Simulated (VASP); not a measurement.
# MgO (Fm-3m) in VASP: further runs

The runs below take MgO through single point, with PBE.

Program: VASP 6.6.1. These are calculated values, not measurements. Logs are shortened: lines on timing, memory, paths and dates and some standing lists are left out, and cuts for length are marked.

### 1 The cell of the first run

The structure is cubic, space group Fm-3m (No. 225). The conventional cell has a = 4.254 Å, b = 4.254 Å, c = 4.254 Å, α = 90.00°, β = 90.00°, γ = 90.00°. Within 2.8 Å of Mg (site symmetry m-3m) lie 6 O at 2.13 Å. Within 2.8 Å of O (site symmetry m-3m) lie 6 Mg at 2.13 Å.

### 2 Single point, PBE

File INCAR:

```
PREC = Accurate
ENCUT = 600
EDIFF = 1E-6
ISMEAR = 0
SIGMA = 0.01
LREAL = False
LASPH = True
NELM = 120
ALGO = Normal
ISIF = 2
LWAVE = False
LCHARG = True
GGA = PE
LELF = True
LVHAR = True
NBANDS = 46
GGA_COMPAT = False
```

File KPOINTS:

```
Automatic mesh
0
Gamma
  2 2 2
```

File POSCAR:

```
MgO
1.0
    0.0000000000      4.2535896556     -4.2535896556
    4.2535896556      4.2535896556      0.0000000000
    4.2535896556      0.0000000000     -4.2535896556
Mg O
8 8
Direct
    0.5000000000      0.5000000000      0.0000000000
    0.5000000000      0.0000000000      0.0000000000
    1.0000000000      0.5000000000      0.0000000000
    1.0000000000      0.0000000000      0.0000000000
    0.5000000000      0.5000000000      0.5000000000
    0.5000000000      0.0000000000      0.5000000000
    1.0000000000      0.5000000000      0.5000000000
    1.0000000000      0.0000000000      0.5000000000
    0.2500000000      0.7500000000      0.2500000000
    0.2500000000      0.2500000000      0.2500000000
    0.7500000000      0.7500000000      0.2500000000
    0.7500000000      0.2500000000      0.2500000000
    0.2500000000      0.7500000000      0.7500000000
    0.2500000000      0.2500000000      0.7500000000
    0.7500000000      0.7500000000      0.7500000000
    0.7500000000      0.2500000000      0.7500000000
```

Potentials or basis: VASP PAW PBE potentials, release 64 (Mg, O).

The run is started by

```bash
$ cat potpaw_PBE.64/Mg/POTCAR potpaw_PBE.64/O/POTCAR > POTCAR
$ mpirun -np 1 vasp_std > vasp.out
```

OUTCAR:

```text
PREC = Accurate
   ENCUT = 600
   EDIFF = 1E-6
   ISMEAR = 0
   LREAL = False
   LASPH = True
   NELM = 120
   ISIF = 2
   GGA = PE

 ion  position               nearest neighbor table
   1  0.500  0.500  0.000-   9 2.13  10 2.13  12 2.13  13 2.13  15 2.13  16 2.13   2 3.01   3 3.01
                             5 3.01   5 3.01   6 3.01   7 3.01   2 3.01   4 3.01   6 3.01   3 3.01
   2  0.500  0.000  0.000-   9 2.13  10 2.13  11 2.13  14 2.13  15 2.13  16 2.13   1 3.01   4 3.01
                             6 3.01   5 3.01   6 3.01   8 3.01   1 3.01   3 3.01   5 3.01   3 3.01
   3  0.000  0.500  0.000-  10 2.13  11 2.13  12 2.13  13 2.13  14 2.13  15 2.13   1 3.01   4 3.01
                             7 3.01   5 3.01   7 3.01   8 3.01   2 3.01   4 3.01   8 3.01   1 3.01
   4  0.000  0.000  0.000-   9 2.13  11 2.13  12 2.13  13 2.13  14 2.13  16 2.13   2 3.01   3 3.01
                             8 3.01   6 3.01   7 3.01   8 3.01   1 3.01   3 3.01   7 3.01   1 3.01
   5  0.500  0.500  0.500-   9 2.13  11 2.13  12 2.13  13 2.13  14 2.13  16 2.13   1 3.01   6 3.01
                             7 3.01   1 3.01   2 3.01   3 3.01   2 3.01   6 3.01   8 3.01   3 3.01
   6  0.500  0.000  0.500-  10 2.13  11 2.13  12 2.13  13 2.13  14 2.13  15 2.13   2 3.01   5 3.01
                             8 3.01   1 3.01   2 3.01   4 3.01   1 3.01   5 3.01   7 3.01   4 3.01
   7  0.000  0.500  0.500-   9 2.13  10 2.13  11 2.13  14 2.13  15 2.13  16 2.13   3 3.01   5 3.01
                             8 3.01   1 3.01   3 3.01   4 3.01   4 3.01   6 3.01   8 3.01   1 3.01
   8  0.000  0.000  0.500-   9 2.13  10 2.13  12 2.13  13 2.13  15 2.13  16 2.13   4 3.01   6 3.01
                             7 3.01   2 3.01   3 3.01   4 3.01   3 3.01   5 3.01   7 3.01   2 3.01
   9  0.250  0.750  0.250-   1 2.13   2 2.13   4 2.13   5 2.13   7 2.13   8 2.13
  10  0.250  0.250  0.250-   1 2.13   2 2.13   3 2.13   6 2.13   7 2.13   8 2.13
  11  0.750  0.750  0.250-   2 2.13   3 2.13   4 2.13   5 2.13   6 2.13   7 2.13
  12  0.750  0.250  0.250-   1 2.13   3 2.13   4 2.13   5 2.13   6 2.13   8 2.13
  13  0.250  0.750  0.750-   1 2.13   3 2.13   4 2.13   5 2.13   6 2.13   8 2.13
  14  0.250  0.250  0.750-   2 2.13   3 2.13   4 2.13   5 2.13   6 2.13   7 2.13
  15  0.750  0.750  0.750-   1 2.13   2 2.13   3 2.13   6 2.13   7 2.13   8 2.13
  16  0.750  0.250  0.750-   1 2.13   2 2.13   4 2.13   5 2.13   7 2.13   8 2.13

  LATTYP: Found a face centered cubic cell.
 ALAT       =     8.5071793112

  Lattice vectors:

 A1 = (   0.0000000000,   4.2535896556,  -4.2535896556)
 A2 = (   4.2535896556,   4.2535896556,   0.0000000000)
 A3 = (   4.2535896556,   0.0000000000,  -4.2535896556)

Analysis of symmetry for initial positions (statically):
=====================================================================
 Subroutine PRICEL returns following result:

  LATTYP: Found a face centered cubic cell.
 ALAT       =     4.2535896556

  Lattice vectors:

 A1 = (   0.0000000000,   2.1267948278,  -2.1267948278)
 A2 = (   2.1267948278,   2.1267948278,   0.0000000000)
 A3 = (   2.1267948278,   0.0000000000,  -2.1267948278)

   8 primitive cells build up your supercell.

 Routine SETGRP: Setting up the symmetry group for a
 face centered cubic supercell.

 Subroutine GETGRP returns: Found 48 space group operations
 (whereof 48 operations were pure point group operations)
 out of a pool of 48 trial point group operations.

The static configuration has the point symmetry O_h .

Analysis of symmetry for dynamics (positions and initial velocities):
=====================================================================
 Subroutine PRICEL returns following result:

  LATTYP: Found a face centered cubic cell.
 ALAT       =     4.2535896556

  Lattice vectors:

 A1 = (   0.0000000000,   2.1267948278,  -2.1267948278)
 A2 = (   2.1267948278,   2.1267948278,   0.0000000000)
 A3 = (   2.1267948278,   0.0000000000,  -2.1267948278)

   8 primitive cells build up your supercell.

 Routine SETGRP: Setting up the symmetry group for a
 face centered cubic supercell.

 Subroutine GETGRP returns: Found 48 space group operations
 (whereof 48 operations were pure point group operations)
 out of a pool of 48 trial point group operations.

The dynamic configuration has the point symmetry O_h .

 Subroutine INISYM returns: Found 48 space group operations
 (whereof 48 operations are pure point group operations),
 and found     8 'primitive' translations

----------------------------------------------------------------------------------------

                                     Primitive cell

  volume of cell :      19.2401

  direct lattice vectors                    reciprocal lattice vectors
     0.000000000  2.126794828 -2.126794828    -0.235095550  0.235095550 -0.235095550
     2.126794828  2.126794828  0.000000000     0.235095550  0.235095550  0.235095550
     2.126794828  0.000000000 -2.126794828     0.235095550 -0.235095550 -0.235095550

  length of vectors
     3.007742090  3.007742090  3.007742090     0.407197437  0.407197437  0.407197437

  position of ions in fractional coordinates (direct lattice)
     0.000000000  0.000000000  0.000000000
     0.500000000  0.500000000  0.500000000

  ion indices of the primitive-cell ions
   primitive index   ion index
                 1           1
                 2           9

----------------------------------------------------------------------------------------

 KPOINTS: Automatic mesh

Automatic generation of k-mesh.
 Grid dimensions read from file:
 generate k-points for:    2    2    2

 Generating k-lattice:

  Cartesian coordinates                     Fractional coordinates (reciprocal lattice)
    -0.058773888  0.058773888 -0.058773888     0.500000000  0.000000000  0.000000000
     0.058773888  0.058773888  0.058773888     0.000000000  0.500000000  0.000000000
     0.058773888 -0.058773888 -0.058773888     0.000000000  0.000000000  0.500000000

  Length of vectors
     0.101799359  0.101799359  0.101799359

  Shift w.r.t. Gamma in fractional coordinates (k-lattice)
     0.000000000  0.000000000  0.000000000

 Subroutine IBZKPT returns following result:
 ===========================================

 Found      3 irreducible k-points:

 Following reciprocal coordinates:
            Coordinates               Weight
  0.000000  0.000000  0.000000      1.000000
  0.500000  0.000000  0.000000      4.000000
  0.500000  0.500000  0.000000      3.000000
   k-points           NKPTS =      3   k-points in BZ     NKDIM =      3   number of bands    NBANDS=     46
   number of dos      NEDOS =    301   number of ions     NIONS =     16
   total plane-waves  NPLWV = 110592
   dimension x,y,z NGX =    48 NGY =   48 NGZ =   48
   dimension x,y,z NGXF=    96 NGYF=   96 NGZF=   96
   ions per type =               8   8
   NGX,Y,Z   is equivalent  to a cutoff of  13.27, 13.27, 13.27 a.u.
   NGXF,Y,Z  is equivalent  to a cutoff of  26.53, 26.53, 26.53 a.u.
 SYSTEM =  unknown system
   PREC   = accura    normal or accurate (medium, high low for compatibility)
   ISTART =      0    job   : 0-new  1-cont  2-samecut
   ICHARG =      2    charge: 1-file 2-atom 10-const
   ISPIN  =      1    spin polarized calculation?
   LNONCOLLINEAR =      F non collinear calculations
   LSORBIT =      F    spin-orbit coupling
   LASPH  =      T    aspherical Exc in radial PAW
   ENCUT  =  600.0 eV  44.10 Ry    6.64 a.u.  12.01 12.01 12.01*2*pi/ulx,y,z
   NELM   =    120;   NELMIN=  2; NELMDL= -5     # of ELM steps
   EDIFF  = 0.1E-05   stopping-criterion for ELM
   LREAL  =      F    real-space projection
   EDIFFG = 0.1E-04   stopping-criterion for IOM
   NSW    =      0    number of steps for IOM
   IBRION =     -1    ionic relax: 0-MD 1-quasi-New 2-CG
   NFREE  =      0    steps in history (QN), initial steepest desc. (CG)
   ISIF   =      2    stress and relaxation
   ISYM   =      2    0-nonsym 1-usesym 2-fastsym
   POTIM  = 0.5000    time-step for ionic-motion
   TEBEG  =    0.0;   TEEND  =   0.0 temperature during run
   PSTRESS=    0.0 pullay stress
   NELECT =      64.0000    total number of electrons
   NUPDOWN=      -1.0000    fix difference up-down
   EMIN   =  10.00;   EMAX   =-10.00  energy-range for DOS
   EFERMI =   0.00;   METHOD = LEGACY
   ISMEAR =     0;   SIGMA  =   0.01  broadening in eV -4-tet -1-fermi 0-gaus
   EFERMI_NEDOS =   21; number of points for ismear=-14 and -15
   IALGO  =     38    algorithm
   IMIX   =      4    mixing-type and parameters
     AMIX     =   0.40;   BMIX     =  1.00
     AMIX_MAG =   1.60;   BMIX_MAG =  1.00
  volume/ion in A,a.u.               =       9.62        64.92
  Fermi-wavevector in a.u.,A,eV,Ry     =   1.221901  2.309057 20.314059  1.493041
  Thomas-Fermi vector in A             =   2.357067
   LORBIT       =      0    0 simple, 1 ext, 2 COOP (PROOUT), +10 PAW based schemes
   GGA     = PE    functional components
   LHFCALC =     F    Hartree Fock is set to
   AEXX    =    0.0000 exact exchange contribution
   IVDW    =     0    specifies the selected vdW correction
   LEPSILON=     F    determine dielectric tensor
   LRPA    =     F    only Hartree local field effects (RPA)
 non-spin polarized calculation
 Gauss-broadening in eV      SIGMA  =   0.01
  energy-cutoff  :      600.00
  volume of cell :      153.92
 maximum number of plane-waves:      5120
   NGX = 25   NGY = 25   NGZ = 25

 number of electron      64.0000031 magnetization

 Free energy of the ion-electron system (eV)
  ---------------------------------------------------
  ext. energy  EPLUGINS =         0.00000000
  ---------------------------------------------------
  free energy    TOTEN  =       -95.21584630 eV

  energy without entropy =      -95.21584630  energy(sigma->0) =      -95.21584630

 E-fermi :   3.0640     XC(G=0): -10.9366

 val. band max:        2.9824687756   @ k =   0.0000   0.0000   0.0000
 cond. band min:       7.4212078064   @ k =   0.0000   0.0000   0.0000
 fundamental gap:      4.4387390309
 Fermi energy:         3.0639928572

 k-point     1 :       0.0000    0.0000    0.0000
  band No.  band energies     occupation
      1     -14.1337      2.00000
      2     -12.9214      2.00000
      3     -12.9214      2.00000
      4     -12.9214      2.00000
      5     -12.9214      2.00000
      6     -12.6732      2.00000
[... 36 lines left out ...]
     43      12.6236      0.00000
     44      15.2515      0.00000

 k-point     2 :       0.5000    0.0000    0.0000
  band No.  band energies     occupation
      1     -13.5770      2.00000
      2     -13.5770      2.00000
      3     -12.8066      2.00000
      4     -12.8066      2.00000
      5     -12.8066      2.00000
      6     -12.8066      2.00000
[... 36 lines left out ...]
     43      14.2966      0.00000
     44      14.2966      0.00000

 k-point     3 :       0.5000    0.5000    0.0000
  band No.  band energies     occupation
      1     -13.4220      2.00000
      2     -13.4220      2.00000
      3     -12.9876      2.00000
      4     -12.9876      2.00000
      5     -12.9876      2.00000
      6     -12.9876      2.00000
[... 36 lines left out ...]
     43      14.4252      0.00000
     44      14.4258      0.00000
 [bands above 44 left out]

------------------------ aborting loop because EDIFF is reached ----------------------------------------

  FORCE on cell =-STRESS in cart. coord.  units (eV):
  Direction    XX          YY          ZZ          XY          YZ          ZX
  --------------------------------------------------------------------------------------
  -------------------------------------------------------------------------------------
  Total       -0.8759654     -0.8759654     -0.8759654     -0.0000000     -0.0000000     -0.0000000
  in kB       -9.1180245     -9.1180245     -9.1180245     -0.0000000     -0.0000000     -0.0000000
  external PRESSURE =      -9.1180245 kB  Pullay stress =       0.0000000 kB

 VOLUME and BASIS-vectors are now :
 -----------------------------------------------------------------------------
  energy-cutoff  :      600.00
  volume of cell :      153.92
      direct lattice vectors                 reciprocal lattice vectors
     0.000000000  4.253589656 -4.253589656    -0.117547775  0.117547775 -0.117547775
     4.253589656  4.253589656  0.000000000     0.117547775  0.117547775  0.117547775
     4.253589656  0.000000000 -4.253589656     0.117547775 -0.117547775 -0.117547775

 POSITION                                       TOTAL-FORCE (eV/Angst)
 -----------------------------------------------------------------------------------
      2.12679      4.25359     -2.12679         0.000000     -0.000000     -0.000000
      0.00000      2.12679     -2.12679         0.000000      0.000000     -0.000000
      2.12679      2.12679      0.00000         0.000000      0.000000     -0.000000
      0.00000      0.00000      0.00000        -0.000000     -0.000000     -0.000000
      4.25359      4.25359     -4.25359        -0.000000      0.000000     -0.000000
      2.12679      2.12679     -4.25359         0.000000      0.000000     -0.000000
[... 8 lines left out ...]
      6.38038      6.38038     -6.38038        -0.000000     -0.000000      0.000000
      4.25359      4.25359     -6.38038         0.000000     -0.000000      0.000000
 -----------------------------------------------------------------------------------
    total drift:                               -0.000000      0.000000      0.000000

  FREE ENERGIE OF THE ION-ELECTRON SYSTEM (eV)
  ---------------------------------------------------
  free  energy   TOTEN  =       -95.2158463024 eV

  energy  without entropy=      -95.2158463024  energy(sigma->0) =      -95.21584630
```

It took 86 s on 1 thread of AMD EPYC, shared host; peak memory 0.28 GiB.

What came out:

| Property | Result |
| --- | --- |
| Free energy | -95.2158 eV |
| Pressure | -0.9 GPa |
| Band gap on the k mesh | 4.44 eV |

Levels at points of the mesh, in eV from the valence-band top:
```
           k point  band 28  band 29  band 30  band 31  band 32  band 33  band 34  band 35  band 36  band 37
(0.00, 0.00, 0.00)    -0.62    -0.62     0.00     0.00     0.00     4.44     7.70     7.70     7.70     7.70
(0.50, 0.00, 0.00)    -0.98    -0.32    -0.32    -0.32    -0.32     6.82     6.82     9.48     9.48     9.48
(0.50, 0.50, 0.00)    -0.71    -0.62    -0.62    -0.62    -0.62     7.77     7.77     9.20     9.20     9.20
```

Caveat: the k points lie up to 0.64 Å⁻¹ apart.

### 3 Single point, PBE

File INCAR:

```
SYSTEM = MgO
ALGO     = Normal         ! electronic algorithm
EDIFF    = 1E-6           ! SCF threshold, eV
ENCUT    = 600            ! plane-wave cutoff, eV
GGA      = PE             ! functional
GGA_COMPAT= .False.      
ISIF     = 2              ! what is computed and relaxed
ISMEAR   = 0              ! smearing method
LASPH    = .True.         ! aspherical terms in the spheres
LCHARG   = .False.        ! write CHGCAR
LREAL    = .False.        ! projectors in reciprocal space
LWAVE    = .False.        ! write WAVECAR
NBANDS   = 46             ! bands
NELM     = 120            ! most SCF steps
PREC     = Accurate       ! precision mode
SIGMA    = 0.01           ! smearing width, eV
```

File KPOINTS:

```
k-points
0
Gamma
  2 2 2
  0 0 0
```

POSCAR is that of step 2.

Potentials or basis: VASP PAW PBE potentials, release 64 (Mg, O).

The run is started by

```bash
$ cat potpaw_PBE.64/Mg/POTCAR potpaw_PBE.64/O/POTCAR > POTCAR
$ mpirun -np 1 vasp_std > vasp.out
```

Wall time 77 s (1 thread of AMD EPYC, shared host); peak memory 0.28 GiB.

The run converged. Its results:

```
Free energy            : -95.2158 eV
Pressure               : -0.9 GPa
Band gap on the k mesh : 4.44 eV
```

Levels at points of the mesh, in eV from the valence-band top:
```tsv
k point	band 29	band 30	band 31	band 32	band 33	band 34	band 35	band 36
(0.00, 0.00, 0.00)	-0.62	0.00	0.00	0.00	4.44	7.70	7.70	7.70
(0.50, 0.00, 0.00)	-0.32	-0.32	-0.32	-0.32	6.82	6.82	9.48	9.48
(0.50, 0.50, 0.00)	-0.62	-0.62	-0.62	-0.62	7.77	7.77	9.20	9.20
```

Caveat: the k points lie up to 0.64 Å⁻¹ apart.
